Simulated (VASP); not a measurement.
Input of a VASP 6.6.1 run:

Contents of INCAR:

```
SYSTEM = Ti12H
PREC     = Accurate       ! precision mode
ENCUT    = 520            ! plane-wave cutoff, eV
EDIFF    = 1E-7           ! SCF threshold, eV
ISMEAR   = -1             ! smearing method
SIGMA    = 0.05           ! smearing width, eV
LREAL    = .FALSE.        ! projectors in reciprocal space
LASPH    = .TRUE.         ! aspherical terms in the spheres
NELM     = 60             ! most SCF steps
ALGO     = Normal         ! electronic algorithm
ISIF     = 2              ! what is computed and relaxed
LWAVE    = .FALSE.        ! write WAVECAR
LCHARG   = .FALSE.        ! write CHGCAR
GGA      = PE             ! functional
NBANDS   = 84             ! bands
```

Contents of KPOINTS:

```
regular mesh
0
G
  2 2 2
  0 0 0
```

File POSCAR:

```
Ti12H
1.0
    5.9000000000      0.0000000000      0.0000000000
   -4.4250000000      7.6643250000      0.0000000000
    0.0000000000      0.0000000000      4.6846000000
Ti H
12 1
Direct
   -0.0025470388      0.0056886940     -0.0014942578
    0.1691570766      0.2278478535      0.4947274047
    0.0054392216      0.3274782841      0.0001494258
    0.1608849481      0.5550782359      0.5035008325
    0.0080881696      0.6605017402     -0.0130854289
    0.1732833868      0.8983439507      0.5030739017
    0.4969847316     -0.0016700753      0.0100755668
    0.6719835814      0.2194583346      0.4941083550
    0.4997879398      0.3262257276     -0.0014729112
    0.6693342586      0.5612366386      0.4920804338
    0.4774971309      0.6538605813      0.0068308927
    0.6567971054      0.8983961406      0.4903300175
    0.8035228939      0.7566745930      0.7629680229
```

Potentials or basis: VASP PAW PBE potentials, release 64 (Ti_sv, H).

Launch:

```sh
$ cat potpaw_PBE.64/Ti_sv/POTCAR potpaw_PBE.64/H/POTCAR > POTCAR
$ mpirun -np 1 vasp_std > vasp.out
```

(1) Estimate the largest force.

(2) Estimate the pressure.

## Answers

(1) 0.610 eV/Å.

(2) -0.7 GPa.

Caveat: the k points lie up to 0.67 Å⁻¹ apart.

Cost: the PBE single point behind this (13 atoms in its input) took 4 min on one MPI rank of Intel Xeon 6975P-C (Granite Rapids). The host was shared with other jobs.
